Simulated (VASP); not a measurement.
Write the native input for VASP 6.6.1 that does the following.

```yaml
Task: single point
Functional: LDA
Potentials_or_basis: VASP PAW LDA potentials, release 64 (Na_pv, H)
Cutoff: 520 eV
k_mesh: 12 × 12 × 12
Occupations: gaussian, width 0.05 eV
Spin: no spin polarisation
Dipole_correction: no
Further_INCAR_settings: ALGO = Normal; EDIFF = 1e-06; NBANDS = 11
```

The structure of NaH lies in POSCAR:

```
NaH
1.0
    2.9570857537      0.0768074222      0.0768074222
    0.0768074222      2.9570857537      0.0768074222
    0.0768074222      0.0768074222      2.9570857537
Na H
1 1
Direct
    0.0000000000      0.0000000000      0.0000000000
    0.5000000000      0.5000000000      0.5000000000
```

This cell differs from its parent crystal: ratio of the length along [111] to the lengths across it x 1.08, volume and fractional coordinates fixed.

The input as run:

INCAR

```
SYSTEM = NaH
PREC     = Accurate       ! precision mode
ENCUT    = 520            ! plane-wave cutoff, eV
EDIFF    = 1E-6           ! SCF threshold, eV
ISMEAR   = 0              ! smearing method
SIGMA    = 0.05           ! smearing width, eV
LREAL    = .FALSE.        ! projectors in reciprocal space
LASPH    = .TRUE.         ! aspherical terms in the spheres
NELM     = 60             ! most SCF steps
ALGO     = Normal         ! electronic algorithm
ISIF     = 2              ! what is computed and relaxed
LWAVE    = .FALSE.        ! write WAVECAR
LCHARG   = .FALSE.        ! write CHGCAR
GGA      = CA             ! functional
NBANDS   = 11             ! bands
```

KPOINTS

```
regular mesh
0
G
  12 12 12
  0 0 0
```

Potentials or basis: VASP PAW LDA potentials, release 64 (Na_pv, H).

Command:

```console
$ cat potpaw_LDA.64/Na_pv/POTCAR potpaw_LDA.64/H/POTCAR > POTCAR
$ mpirun -np 1 vasp_std > vasp.out
```

It gave:

```yaml
Pressure: -2.0 GPa
Band_gap_on_the_k_mesh: 0.65 eV (least direct gap 4.16 eV)
```

It took 22 s on 1 thread of Intel(R) Xeon(R) Platinum 8259CL CPU @ 2.50GHz (Skylake/Cascade Lake) (shared host), peak memory 0.15 GiB.
